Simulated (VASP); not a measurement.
# TePb3Se2 (P-3m1) in VASP: relaxation of shape and atoms at fixed volume with PBE

Aim: the relaxation of shape and atoms at fixed volume of TePb3Se2 with PBE.

Program: VASP 6.6.1. These are calculated values, not measurements. Logs are shortened: lines on timing, memory, paths and dates and some standing lists are left out, and cuts for length are marked.

### Step 1. The cell of the first run

The structure is trigonal, space group P-3m1 (No. 164). The conventional cell has a = 4.293 Å, b = 4.293 Å, c = 10.506 Å, α = 90.00°, β = 90.00°, γ = 120.00°. Te (site symmetry -3m) has 6 Pb at 3.13 Å within 4.1 Å. Within 3.9 Å of Pb (site symmetry 3m) lie 3 Se at 2.99 Å and 3 Te at 3.13 Å. Pb (site symmetry -3m) has 6 Se at 2.99 Å within 3.9 Å. Within 3.9 Å of Se (site symmetry 3m) lie 6 Pb at 2.99 Å.

### Step 2. Relaxation of shape and atoms at fixed volume, PBE (27.94 Å³/atom)

INCAR

```
SYSTEM = TePb3Se2
PREC = Accurate
ENCUT = 600
EDIFF = 1E-6
ISMEAR = 0
SIGMA = 0.02
LREAL = .False.
LASPH = .True.
NELM = 80
ALGO = Normal
ISIF = 4
LWAVE = .False.
LCHARG = .False.
GGA = PE
IBRION = 2
NSW = 50
EDIFFG = -0.01
KPAR = 4
```

KPOINTS

```
Automatic mesh
0
Gamma
  12 12 4
  0 0 0
```

POSCAR

```
TePb3Se2
1.0
    4.2926010742      0.0000000277      0.0000000000
   -2.1463005611      3.7175015647      0.0000000000
    0.0000000000      0.0000000000     10.5060861382
Te Pb Se
1 3 2
Direct
    0.0000000000      0.0000000000      0.5000000000
    0.3333333333      0.6666666667      0.6813627262
    0.6666666667      0.3333333333      0.3186372738
    0.0000000000      0.0000000000      0.0000000000
    0.3333333333      0.6666666667      0.1599596926
    0.6666666667      0.3333333333      0.8400403074
```

Potentials or basis: VASP PAW PBE potentials, release 64 (Te, Pb_d, Se).

Run with:

```bash
cat potpaw_PBE.64/Te/POTCAR potpaw_PBE.64/Pb_d/POTCAR potpaw_PBE.64/Se/POTCAR > POTCAR
mpirun -np 4 vasp_std > vasp.out
```

OUTCAR:

```text
SYSTEM = TePb3Se2
   PREC = Accurate
   ENCUT = 600
   EDIFF = 1E-6
   ISMEAR = 0
   LREAL = .False.
   LASPH = .True.
   NELM = 80
   ISIF = 4
   GGA = PE
   IBRION = 2
   NSW = 50
   EDIFFG = -0.01

 ion  position               nearest neighbor table
   1  0.000  0.000  0.500-   2 3.13   3 3.13   2 3.13   3 3.13   3 3.13   2 3.13
   2  0.333  0.667  0.681-   6 2.99   6 2.99   6 2.99   1 3.13   1 3.13   1 3.13
   3  0.667  0.333  0.319-   5 2.99   5 2.99   5 2.99   1 3.13   1 3.13   1 3.13
   4  0.000  0.000  0.000-   5 2.99   6 2.99   5 2.99   6 2.99   6 2.99   5 2.99
   5  0.333  0.667  0.160-   3 2.99   3 2.99   3 2.99   4 2.99   4 2.99   4 2.99
   6  0.667  0.333  0.840-   2 2.99   2 2.99   2 2.99   4 2.99   4 2.99   4 2.99

  LATTYP: Found a hexagonal cell.
 ALAT       =     4.2926010742
 C/A-ratio  =     2.4474871894

  Lattice vectors:

 A1 = (   4.2926010742,   0.0000000277,   0.0000000000)
 A2 = (  -2.1463005611,   3.7175015647,   0.0000000000)
 A3 = (   0.0000000000,   0.0000000000,  10.5060861382)

Analysis of symmetry for initial positions (statically):
=====================================================================
 Subroutine PRICEL returns:
 Original cell was already a primitive cell.

 Routine SETGRP: Setting up the symmetry group for a
 hexagonal supercell.

 Subroutine GETGRP returns: Found 12 space group operations
 (whereof 12 operations were pure point group operations)
 out of a pool of 24 trial point group operations.

The static configuration has the point symmetry D_3d.

Analysis of symmetry for dynamics (positions and initial velocities):
=====================================================================
 Subroutine PRICEL returns:
 Original cell was already a primitive cell.

 Routine SETGRP: Setting up the symmetry group for a
 hexagonal supercell.

 Subroutine GETGRP returns: Found 12 space group operations
 (whereof 12 operations were pure point group operations)
 out of a pool of 24 trial point group operations.

The dynamic configuration has the point symmetry D_3d.

 Subroutine INISYM returns: Found 12 space group operations
 (whereof 12 operations are pure point group operations),
 and found     1 'primitive' translations

----------------------------------------------------------------------------------------

                                     Primitive cell

  volume of cell :     167.6535

  direct lattice vectors                    reciprocal lattice vectors
     4.292601074  0.000000028  0.000000000     0.232958987  0.134498936  0.000000000
    -2.146300561  3.717501565  0.000000000    -0.000000002  0.268997868  0.000000000
     0.000000000  0.000000000 10.506086138     0.000000000  0.000000000  0.095182924

  length of vectors
     4.292601074  4.292601074 10.506086138     0.268997868  0.268997868  0.095182924

  position of ions in fractional coordinates (direct lattice)
     0.000000000  0.000000000  0.500000000
     0.333333333  0.666666667  0.681362726
     0.666666667  0.333333333  0.318637274
     0.000000000  0.000000000  0.000000000
     0.333333333  0.666666667  0.159959693
     0.666666667  0.333333333  0.840040307

  ion indices of the primitive-cell ions
   primitive index   ion index
                 1           1
                 2           2
                 3           3
                 4           4
                 5           5
                 6           6

----------------------------------------------------------------------------------------

 KPOINTS: Automatic mesh

Automatic generation of k-mesh.
 Grid dimensions read from file:
 generate k-points for:   12   12    4

 Generating k-lattice:

  Cartesian coordinates                     Fractional coordinates (reciprocal lattice)
     0.019413249  0.011208245  0.000000000     0.083333333  0.000000000  0.000000000
    -0.000000000  0.022416489  0.000000000     0.000000000  0.083333333  0.000000000
     0.000000000  0.000000000  0.023795731     0.000000000  0.000000000  0.250000000

  Length of vectors
     0.022416489  0.022416489  0.023795731

  Shift w.r.t. Gamma in fractional coordinates (k-lattice)
     0.000000000  0.000000000  0.000000000

 Subroutine IBZKPT returns following result:
 ===========================================

 Found     69 irreducible k-points:

 Following reciprocal coordinates:
            Coordinates               Weight
  0.000000  0.000000  0.000000      1.000000
  0.083333  0.000000  0.000000      6.000000
  0.166667 -0.000000  0.000000      6.000000
  0.250000 -0.000000  0.000000      6.000000
  0.333333 -0.000000  0.000000      6.000000
  0.416667 -0.000000  0.000000      6.000000
[... 16 lines left out ...]
  0.166667 -0.000000  0.250000      6.000000
  0.000000  0.166667  0.250000      6.000000
 [... further k-points ...]
   k-points           NKPTS =     69   k-points in BZ     NKDIM =     69   number of bands    NBANDS=     36
   number of dos      NEDOS =    301   number of ions     NIONS =      6
   total plane-waves  NPLWV = 108864
   dimension x,y,z NGX =    36 NGY =   36 NGZ =   84
   dimension x,y,z NGXF=    72 NGYF=   72 NGZF=  168
   ions per type =               1   3   2
   NGX,Y,Z   is equivalent  to a cutoff of  13.94, 13.94, 13.29 a.u.
   NGXF,Y,Z  is equivalent  to a cutoff of  27.88, 27.88, 26.58 a.u.
 SYSTEM =  TePb3Se2
   PREC   = accura    normal or accurate (medium, high low for compatibility)
   ISTART =      0    job   : 0-new  1-cont  2-samecut
   ICHARG =      2    charge: 1-file 2-atom 10-const
   ISPIN  =      1    spin polarized calculation?
   LNONCOLLINEAR =      F non collinear calculations
   LSORBIT =      F    spin-orbit coupling
   LASPH  =      T    aspherical Exc in radial PAW
   ENCUT  =  600.0 eV  44.10 Ry    6.64 a.u.   8.57  8.57 20.98*2*pi/ulx,y,z
   NELM   =     80;   NELMIN=  2; NELMDL= -5     # of ELM steps
   EDIFF  = 0.1E-05   stopping-criterion for ELM
   LREAL  =      F    real-space projection
   EDIFFG = -.1E-01   stopping-criterion for IOM
   NSW    =     50    number of steps for IOM
   IBRION =      2    ionic relax: 0-MD 1-quasi-New 2-CG
   NFREE  =      1    steps in history (QN), initial steepest desc. (CG)
   ISIF   =      4    stress and relaxation
   ISYM   =      2    0-nonsym 1-usesym 2-fastsym
   POTIM  = 0.5000    time-step for ionic-motion
   TEBEG  =    0.0;   TEEND  =   0.0 temperature during run
   PSTRESS=    0.0 pullay stress
   NELECT =      60.0000    total number of electrons
   NUPDOWN=      -1.0000    fix difference up-down
   EMIN   =  10.00;   EMAX   =-10.00  energy-range for DOS
   EFERMI =   0.00;   METHOD = LEGACY
   ISMEAR =     0;   SIGMA  =   0.02  broadening in eV -4-tet -1-fermi 0-gaus
   EFERMI_NEDOS =   21; number of points for ismear=-14 and -15
   IALGO  =     38    algorithm
   IMIX   =      4    mixing-type and parameters
     AMIX     =   0.40;   BMIX     =  1.00
     AMIX_MAG =   1.60;   BMIX_MAG =  1.00
  volume/ion in A,a.u.               =      27.94       188.56
  Fermi-wavevector in a.u.,A,eV,Ry     =   1.162307  2.196443 18.380909  1.350959
  Thomas-Fermi vector in A             =   2.298870
   LORBIT       =      0    0 simple, 1 ext, 2 COOP (PROOUT), +10 PAW based schemes
   GGA     = PE    functional components
   LHFCALC =     F    Hartree Fock is set to
   AEXX    =    0.0000 exact exchange contribution
   IVDW    =     0    specifies the selected vdW correction
   LEPSILON=     F    determine dielectric tensor
   LRPA    =     F    only Hartree local field effects (RPA)
 conjugate gradient relaxation of ions
 non-spin polarized calculation
 Gauss-broadening in eV      SIGMA  =   0.02
  energy-cutoff  :      600.00
  volume of cell :      167.65
 maximum number of plane-waves:      5646
 NGX is ok and might be reduce to    36

 number of electron      60.0000005 magnetization

 Free energy of the ion-electron system (eV)
  ---------------------------------------------------
  ext. energy  EPLUGINS =         0.00000000
  ---------------------------------------------------
  free energy    TOTEN  =       -23.40485856 eV

  energy without entropy =      -23.40485856  energy(sigma->0) =      -23.40485856

 E-fermi :   6.4921     XC(G=0):  -9.8339

 val. band max:        6.4121016035   @ k =   0.0000   0.0000   0.5000
 cond. band min:       6.6008774775   @ k =   0.5000  -0.0000   0.5000
 fundamental gap:      0.1887758740
 Fermi energy:         6.4920805549

 k-point     1 :       0.0000    0.0000    0.0000
  band No.  band energies     occupation
      1     -10.6294      2.00000
      2     -10.6294      2.00000
      3     -10.6183      2.00000
      4     -10.6183      2.00000
      5     -10.6093      2.00000
      6     -10.6037      2.00000
[... 28 lines left out ...]
     35       8.3917      0.00000
     36       8.3917      0.00000

 k-point     2 :       0.0833    0.0000    0.0000
  band No.  band energies     occupation
      1     -10.6381      2.00000
      2     -10.6285      2.00000
      3     -10.6221      2.00000
      4     -10.6150      2.00000
      5     -10.6083      2.00000
      6     -10.6055      2.00000
[... 28 lines left out ...]
     35       8.9517      0.00000
     36       9.4908      0.00000

 k-point     3 :       0.1667   -0.0000    0.0000
  band No.  band energies     occupation
      1     -10.6628      2.00000
      2     -10.6328      2.00000
      3     -10.6265      2.00000
      4     -10.6116      2.00000
      5     -10.6074      2.00000
      6     -10.6071      2.00000
[... 28 lines left out ...]
     35       9.7365      0.00000
     36       9.7767      0.00000
[... 742 lines left out ...]
 k-point    23 :       0.1667   -0.0000    0.2500
  band No.  band energies     occupation
      1     -10.6594      2.00000
      2     -10.6398      2.00000
      3     -10.6266      2.00000
      4     -10.6114      2.00000
      5     -10.6087      2.00000
      6     -10.6079      2.00000
[... 28 lines left out ...]
     35       9.5702      0.00000
     36       9.9971      0.00000

 k-point    24 :       0.0000    0.1667    0.2500
  band No.  band energies     occupation
      1     -10.6649      2.00000
      2     -10.6249      2.00000
      3     -10.6238      2.00000
      4     -10.6185      2.00000
      5     -10.6128      2.00000
      6     -10.6075      2.00000
[... 28 lines left out ...]
     35       9.1217      0.00000
     36       9.7524      0.00000

 [... further k-points ...]
[... 5 lines left out ...]
  --------------------------------------------------------------------------------------
  -------------------------------------------------------------------------------------
  Total        7.7913110      7.7913110      7.7718219     -0.0000000      0.0000000     -0.0000000
  in kB       74.4575041     74.4575041     74.2712570     -0.0000000      0.0000000     -0.0000000
  external PRESSURE =      74.3954217 kB  Pullay stress =       0.0000000 kB

 VOLUME and BASIS-vectors are now :
 -----------------------------------------------------------------------------
  energy-cutoff  :      600.00
  volume of cell :      167.65
      direct lattice vectors                 reciprocal lattice vectors
     4.292601074  0.000000028  0.000000000     0.232958987  0.134498936  0.000000000
    -2.146300561  3.717501565  0.000000000    -0.000000002  0.268997868  0.000000000
     0.000000000  0.000000000 10.506086138     0.000000000  0.000000000  0.095182924

 POSITION                                       TOTAL-FORCE (eV/Angst)
 -----------------------------------------------------------------------------------
      0.00000      0.00000      5.25304        -0.000000      0.000000      0.000000
     -0.00000      2.47833      7.15846         0.000000     -0.000000      0.009797
      2.14630      1.23917      3.34763        -0.000000      0.000000     -0.009797
      0.00000      0.00000      0.00000        -0.000000      0.000000      0.000000
     -0.00000      2.47833      1.68055         0.000000      0.000000     -0.002212
      2.14630      1.23917      8.82554        -0.000000     -0.000000      0.002212
 -----------------------------------------------------------------------------------
    total drift:                                0.000000     -0.000000      0.000000

  FREE ENERGIE OF THE ION-ELECTRON SYSTEM (eV)
  ---------------------------------------------------
  free  energy   TOTEN  =       -23.4048585611 eV

  energy  without entropy=      -23.4048585611  energy(sigma->0) =      -23.40485856

 reached required accuracy - stopping structural energy minimisation
```

It took 2.6 min on 4 MPI ranks of Oxide Virtual Turin-like, shared host; peak memory 0.64 GiB.

Results:

```
Free energy                  : -23.4049 eV
Pressure after relaxing      : 7.4 GPa
Largest force after relaxing : 0.010 eV/Å
Band gap on the k mesh       : 0.19 eV
```

Forces in eV/Å, atoms in the order of the input:
```
Te   0.000  0.000  0.000
Pb   0.000  0.000  0.010
Pb   0.000  0.000 -0.010
Pb   0.000  0.000  0.000
Se   0.000  0.000 -0.002
Se   0.000  0.000  0.002
```

Final structure:
```
Te Pb Se
1.0
     4.29260    0.00000    0.00000
    -2.14630    3.71750    0.00000
     0.00000    0.00000   10.50609
Te Pb Se
1 3 2
Direct
  0.00000 0.00000 0.50000
  0.33333 0.66667 0.68136
  0.66667 0.33333 0.31864
  0.00000 0.00000 0.00000
  0.33333 0.66667 0.15996
  0.66667 0.33333 0.84004
```

Caveat: the relaxation stopped at its first step, so nothing moved; spin-orbit coupling is left out, which moves the levels of the heavy elements. A k mesh can miss the band edges.
